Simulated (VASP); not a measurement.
# MnSb (P6_3/mmc) in VASP: single point with PBE+U

Aim: the single point of MnSb with PBE+U.

All numbers are computed with VASP 6.6.1; they aren't measurements. Logs are shortened: lines on timing, memory, paths and dates and some standing lists are left out, and cuts for length are marked.

### Step 1. The cell of the first run

The structure is hexagonal, space group P6_3/mmc (No. 194). The conventional cell has a = 4.150 Å, b = 4.150 Å, c = 5.780 Å, α = 90.00°, β = 90.00°, γ = 120.00°. Mn (site symmetry -3m) has 6 Sb at 2.80 Å and 2 Mn at 2.89 Å within 3.7 Å. Within 3.8 Å of Sb (site symmetry -6m2) lie 6 Mn at 2.80 Å and 6 Sb at 3.75 Å.

### Step 2. Single point, PBE+U

Input file INCAR:

```
SYSTEM = MnSb
PREC = Accurate ; ENCUT = 520
EDIFF = 1E-7 ; ISMEAR = 0
SIGMA = 0.05 ; LREAL = .False.
LASPH = .True. ; NELM = 150
ALGO = Normal ; ISIF = 2
LWAVE = .False. ; LCHARG = .False.
LMAXMIX = 4 ; LDAU = .True.
LDAUTYPE = 2 ; LDAUL = 2 -1
LDAUU = 1 0 ; LDAUJ = 0 0
LDAUPRINT = 1 ; GGA = PE
NBANDS = 26
```

Input file KPOINTS:

```
regular mesh
0
Gamma
  14 14 8
  0 0 0
```

Input file POSCAR:

```
MnSb
1.0
    4.1500000000      0.0000000000      0.0000000000
   -2.0750000000      3.5940054257      0.0000000000
    0.0000000000      0.0000000000      5.7800000000
Mn Sb
2 2
Direct
    0.0000000000      0.0000000000      0.0000000000
    0.0000000000      0.0000000000      0.5000000000
    0.3333333333      0.6666666667      0.2500000000
    0.6666666667      0.3333333333      0.7500000000
```

Potentials or basis: VASP PAW PBE potentials, release 64 (Mn_pv, Sb).

The run is started by

```sh
$ cat potpaw_PBE.64/Mn_pv/POTCAR potpaw_PBE.64/Sb/POTCAR > POTCAR
$ mpirun -np 1 vasp_std > vasp.out
```

OUTCAR:

```text
SYSTEM = MnSb
   PREC = Accurate
   ENCUT = 520
   EDIFF = 1E-7
   ISMEAR = 0
   LREAL = .False.
   LASPH = .True.
   NELM = 150
   ISIF = 2
   GGA = PE

 ion  position               nearest neighbor table
   1  0.000  0.000  0.000-   3 2.80   4 2.80   3 2.80   4 2.80   4 2.80   3 2.80   2 2.89   2 2.89

   2  0.000  0.000  0.500-   3 2.80   4 2.80   3 2.80   4 2.80   4 2.80   3 2.80   1 2.89   1 2.89

   3  0.333  0.667  0.250-   1 2.80   2 2.80   1 2.80   2 2.80   1 2.80   2 2.80   4 3.75   4 3.75
                             4 3.75   4 3.75   4 3.75   4 3.75
   4  0.667  0.333  0.750-   1 2.80   2 2.80   1 2.80   2 2.80   1 2.80   2 2.80   3 3.75   3 3.75
                             3 3.75   3 3.75   3 3.75   3 3.75

  LATTYP: Found a hexagonal cell.
 ALAT       =     4.1500000000
 C/A-ratio  =     1.3927710843

  Lattice vectors:

 A1 = (   4.1500000000,   0.0000000000,   0.0000000000)
 A2 = (  -2.0750000000,   3.5940054257,   0.0000000000)
 A3 = (   0.0000000000,   0.0000000000,   5.7800000000)

Analysis of symmetry for initial positions (statically):
=====================================================================
 Subroutine PRICEL returns:
 Original cell was already a primitive cell.

 Routine SETGRP: Setting up the symmetry group for a
 hexagonal supercell.

 Subroutine GETGRP returns: Found 24 space group operations
 (whereof 12 operations were pure point group operations)
 out of a pool of 24 trial point group operations.

The static configuration has the point symmetry D_3d.
 The point group associated with its full space group is D_6h.

Analysis of symmetry for dynamics (positions and initial velocities):
=====================================================================
 Subroutine PRICEL returns:
 Original cell was already a primitive cell.

 Routine SETGRP: Setting up the symmetry group for a
 hexagonal supercell.

 Subroutine GETGRP returns: Found 24 space group operations
 (whereof 12 operations were pure point group operations)
 out of a pool of 24 trial point group operations.

The dynamic configuration has the point symmetry D_3d.
 The point group associated with its full space group is D_6h.

 Subroutine INISYM returns: Found 24 space group operations
 (whereof 12 operations are pure point group operations),
 and found     1 'primitive' translations

----------------------------------------------------------------------------------------

                                     Primitive cell

  volume of cell :      86.2094

  direct lattice vectors                    reciprocal lattice vectors
     4.150000000  0.000000000  0.000000000     0.240963855  0.139120547  0.000000000
    -2.075000000  3.594005426  0.000000000     0.000000000  0.278241094  0.000000000
     0.000000000  0.000000000  5.780000000     0.000000000  0.000000000  0.173010381

  length of vectors
     4.150000000  4.150000000  5.780000000     0.278241094  0.278241094  0.173010381

  position of ions in fractional coordinates (direct lattice)
     0.000000000  0.000000000  0.000000000
     0.000000000  0.000000000  0.500000000
     0.333333333  0.666666667  0.250000000
     0.666666667  0.333333333  0.750000000

  ion indices of the primitive-cell ions
   primitive index   ion index
                 1           1
                 2           2
                 3           3
                 4           4

[... 106 lines left out ...]
 non-spin polarized calculation
 Gauss-broadening in eV      SIGMA  =   0.05
  energy-cutoff  :      520.00
  volume of cell :       86.21
 maximum number of plane-waves:      2350
 NGX is ok and might be reduce to    32
   NGX = 15   NGY = 15   NGZ = 21

atom =   1  type =  1  l = 2

 onsite density matrix

spin component  1

  0.5761 -0.0000  0.0000  0.0737 -0.0000
 -0.0000  0.4282 -0.0000 -0.0000  0.0737
  0.0000 -0.0000  0.5700 -0.0000 -0.0000
  0.0737 -0.0000 -0.0000  0.4282 -0.0000
 -0.0000  0.0737 -0.0000 -0.0000  0.5761

spin component  2

  0.5761 -0.0000  0.0000  0.0737 -0.0000
 -0.0000  0.4282 -0.0000 -0.0000  0.0737
  0.0000 -0.0000  0.5700 -0.0000 -0.0000
  0.0737 -0.0000 -0.0000  0.4282 -0.0000
 -0.0000  0.0737 -0.0000 -0.0000  0.5761

 occupancies and eigenvectors

  o =  0.3978  v = -0.0000 -0.9243  0.0000  0.0000  0.3818  0.0000  0.0000  0.0000  0.0000  0.0000      0.0000  0.0000  0.0000  0.0000  0.0000  0.0000  0.0000  0.0000  0.0000  0.0000
  o =  0.3978  v =  0.0000  0.0000  0.0000  0.0000  0.0000 -0.0000 -0.9243  0.0000  0.0000  0.3818      0.0000  0.0000  0.0000  0.0000  0.0000  0.0000  0.0000  0.0000  0.0000  0.0000
  o =  0.3978  v =  0.0000  0.0000  0.0000  0.0000  0.0000  0.3818 -0.0000  0.0000 -0.9243  0.0000      0.0000  0.0000  0.0000  0.0000  0.0000  0.0000  0.0000  0.0000  0.0000  0.0000
  o =  0.3978  v =  0.3818 -0.0000  0.0000 -0.9243  0.0000  0.0000  0.0000  0.0000  0.0000  0.0000      0.0000  0.0000  0.0000  0.0000  0.0000  0.0000  0.0000  0.0000  0.0000  0.0000
  o =  0.5700  v =  0.0000 -0.0000 -1.0000  0.0000 -0.0000  0.0000  0.0000  0.0000  0.0000  0.0000      0.0000  0.0000  0.0000  0.0000  0.0000  0.0000  0.0000  0.0000  0.0000  0.0000
  o =  0.5700  v =  0.0000  0.0000  0.0000  0.0000  0.0000  0.0000 -0.0000 -1.0000  0.0000 -0.0000      0.0000  0.0000  0.0000  0.0000  0.0000  0.0000  0.0000  0.0000  0.0000  0.0000
  o =  0.6066  v = -0.0000  0.3818 -0.0000 -0.0000  0.9243  0.0000  0.0000  0.0000  0.0000  0.0000      0.0000  0.0000  0.0000  0.0000  0.0000  0.0000  0.0000  0.0000  0.0000  0.0000
  o =  0.6066  v =  0.0000  0.0000  0.0000  0.0000  0.0000 -0.0000  0.3818 -0.0000 -0.0000  0.9243      0.0000  0.0000  0.0000  0.0000  0.0000  0.0000  0.0000  0.0000  0.0000  0.0000
  o =  0.6066  v = -0.9243 -0.0000  0.0000 -0.3818 -0.0000  0.0000  0.0000  0.0000  0.0000  0.0000      0.0000  0.0000  0.0000  0.0000  0.0000  0.0000  0.0000  0.0000  0.0000  0.0000
  o =  0.6066  v =  0.0000  0.0000  0.0000  0.0000  0.0000 -0.9243 -0.0000  0.0000 -0.3818 -0.0000      0.0000  0.0000  0.0000  0.0000  0.0000  0.0000  0.0000  0.0000  0.0000  0.0000

atom =   2  type =  1  l = 2

 onsite density matrix

spin component  1

  0.5761 -0.0000 -0.0000 -0.0737  0.0000
 -0.0000  0.4282  0.0000 -0.0000 -0.0737
 -0.0000  0.0000  0.5700 -0.0000 -0.0000
 -0.0737 -0.0000 -0.0000  0.4282  0.0000
  0.0000 -0.0737 -0.0000  0.0000  0.5761

spin component  2

  0.5761 -0.0000 -0.0000 -0.0737  0.0000
 -0.0000  0.4282  0.0000 -0.0000 -0.0737
 -0.0000  0.0000  0.5700 -0.0000 -0.0000
 -0.0737 -0.0000 -0.0000  0.4282  0.0000
  0.0000 -0.0737 -0.0000  0.0000  0.5761

 occupancies and eigenvectors

  o =  0.3978  v =  0.0000 -0.9243 -0.0000  0.0000 -0.3818  0.0000  0.0000  0.0000  0.0000  0.0000      0.0000  0.0000  0.0000  0.0000  0.0000  0.0000  0.0000  0.0000  0.0000  0.0000
  o =  0.3978  v =  0.0000  0.0000  0.0000  0.0000  0.0000  0.0000 -0.9243 -0.0000  0.0000 -0.3818      0.0000  0.0000  0.0000  0.0000  0.0000  0.0000  0.0000  0.0000  0.0000  0.0000
  o =  0.3978  v =  0.0000  0.0000  0.0000  0.0000  0.0000  0.3818  0.0000  0.0000  0.9243  0.0000      0.0000  0.0000  0.0000  0.0000  0.0000  0.0000  0.0000  0.0000  0.0000  0.0000
  o =  0.3978  v =  0.3818  0.0000  0.0000  0.9243  0.0000  0.0000  0.0000  0.0000  0.0000  0.0000      0.0000  0.0000  0.0000  0.0000  0.0000  0.0000  0.0000  0.0000  0.0000  0.0000
  o =  0.5700  v =  0.0000 -0.0000  1.0000 -0.0000  0.0000  0.0000  0.0000  0.0000  0.0000  0.0000      0.0000  0.0000  0.0000  0.0000  0.0000  0.0000  0.0000  0.0000  0.0000  0.0000
  o =  0.5700  v =  0.0000  0.0000  0.0000  0.0000  0.0000  0.0000 -0.0000  1.0000 -0.0000  0.0000      0.0000  0.0000  0.0000  0.0000  0.0000  0.0000  0.0000  0.0000  0.0000  0.0000
  o =  0.6066  v = -0.0000 -0.3818 -0.0000  0.0000  0.9243  0.0000  0.0000  0.0000  0.0000  0.0000      0.0000  0.0000  0.0000  0.0000  0.0000  0.0000  0.0000  0.0000  0.0000  0.0000
  o =  0.6066  v =  0.0000  0.0000  0.0000  0.0000  0.0000 -0.0000 -0.3818 -0.0000  0.0000  0.9243      0.0000  0.0000  0.0000  0.0000  0.0000  0.0000  0.0000  0.0000  0.0000  0.0000
  o =  0.6066  v = -0.9243  0.0000  0.0000  0.3818 -0.0000  0.0000  0.0000  0.0000  0.0000  0.0000      0.0000  0.0000  0.0000  0.0000  0.0000  0.0000  0.0000  0.0000  0.0000  0.0000
  o =  0.6066  v =  0.0000  0.0000  0.0000  0.0000  0.0000 -0.9243  0.0000  0.0000  0.3818 -0.0000      0.0000  0.0000  0.0000  0.0000  0.0000  0.0000  0.0000  0.0000  0.0000  0.0000

 number of electron      36.0000010 magnetization

 Free energy of the ion-electron system (eV)
  ---------------------------------------------------
  ext. energy  EPLUGINS =         0.00000000
  ---------------------------------------------------
  free energy    TOTEN  =       -21.85171891 eV

  energy without entropy =      -21.83917444  energy(sigma->0) =      -21.84544667

 E-fermi :   7.1017     XC(G=0): -10.6459

 val. band max:        7.0971702755   @ k =   0.2857   0.2143   0.1250
 cond. band min:       7.1039696291   @ k =   0.2857   0.2143   0.3750
 fundamental gap:      0.0067993536
 Fermi energy:         7.1017346378

 k-point     1 :       0.0000    0.0000    0.0000
  band No.  band energies     occupation
      1     -40.7358      2.00000
      2     -40.6515      2.00000
      3     -40.3478      2.00000
      4     -40.3478      2.00000
      5     -40.3395      2.00000
      6     -40.3395      2.00000
[... 685 lines left out ...]
     25      10.5756      0.00000
     26      14.1416      0.00000

 [... further k-points ...]

------------------------ aborting loop because EDIFF is reached ----------------------------------------

  FORCE on cell =-STRESS in cart. coord.  units (eV):
  Direction    XX          YY          ZZ          XY          YZ          ZX
  --------------------------------------------------------------------------------------
  -------------------------------------------------------------------------------------
  Total       -6.9079041     -6.9079041    -12.2709690      0.0000000     -0.0000000      0.0000000
  in kB     -128.3814331   -128.3814331   -228.0524681      0.0000000     -0.0000000      0.0000000
  external PRESSURE =    -161.6051114 kB  Pullay stress =       0.0000000 kB

 VOLUME and BASIS-vectors are now :
 -----------------------------------------------------------------------------
  energy-cutoff  :      520.00
  volume of cell :       86.21
      direct lattice vectors                 reciprocal lattice vectors
     4.150000000  0.000000000  0.000000000     0.240963855  0.139120547  0.000000000
    -2.075000000  3.594005426  0.000000000     0.000000000  0.278241094  0.000000000
     0.000000000  0.000000000  5.780000000     0.000000000  0.000000000  0.173010381

 POSITION                                       TOTAL-FORCE (eV/Angst)
 -----------------------------------------------------------------------------------
      0.00000      0.00000      0.00000         0.000000      0.000000     -0.000000
      0.00000      0.00000      2.89000         0.000000      0.000000     -0.000000
     -0.00000      2.39600      1.44500        -0.000000     -0.000000      0.000000
      2.07500      1.19800      4.33500        -0.000000      0.000000      0.000000
 -----------------------------------------------------------------------------------
    total drift:                                0.000000     -0.000000      0.000000

  FREE ENERGIE OF THE ION-ELECTRON SYSTEM (eV)
  ---------------------------------------------------
  free  energy   TOTEN  =       -21.8517189056 eV

  energy  without entropy=      -21.8391744415  energy(sigma->0) =      -21.84544667
```

Wall time 4.2 min (1 thread of AMD EPYC 7R13 (Zen 3), shared host); peak memory 0.35 GiB.

Results:

| Quantity | Value |
| --- | --- |
| Free energy | -21.8517 eV |
| Pressure | -16.2 GPa |
| Band gap on the k mesh | zero (bands 18 and 19 overlap by 0.40 eV) |

Levels at points of the mesh, in eV from the Fermi level:
| k point | band 15 | band 16 | band 17 | band 18 | band 19 | band 20 | band 21 | band 22 |
| --- | --- | --- | --- | --- | --- | --- | --- | --- |
| (0.00, 0.00, 0.00) | -0.43 | -0.43 | 0.25 | 0.25 | 0.97 | 0.97 | 1.23 | 2.91 |
| (0.50, 0.00, 0.00) | -1.65 | -0.46 | -0.30 | -0.05 | 0.00 | 0.11 | 0.24 | 1.00 |
| (0.00, 0.00, 0.50) | -0.49 | -0.49 | -0.49 | -0.49 | 0.35 | 0.35 | 2.75 | 2.75 |
| (0.50, 0.00, 0.50) | -0.53 | -0.53 | -0.21 | -0.21 | -0.15 | -0.15 | 1.36 | 1.36 |

Eigenvalues of the final occupation matrices:
| site | spin | trace | eigenvalues |
| --- | --- | --- | --- |
| site 1 d | 1 | 2.58 | 0.40 0.40 0.57 0.61 0.61 |
| site 1 d | 2 | 2.58 | 0.40 0.40 0.57 0.61 0.61 |
| site 2 d | 1 | 2.58 | 0.40 0.40 0.57 0.61 0.61 |
| site 2 d | 2 | 2.58 | 0.40 0.40 0.57 0.61 0.61 |

Caveat: the cell stands under tension; spin-orbit coupling is left out, which moves the levels of the heavy elements; the run has no spin polarisation; U without spin polarisation on a metal has little footing; the U is typed as a test and isn't derived for this compound. Spin polarisation is off, so any magnetic state and its effect on volume and gap are missing.
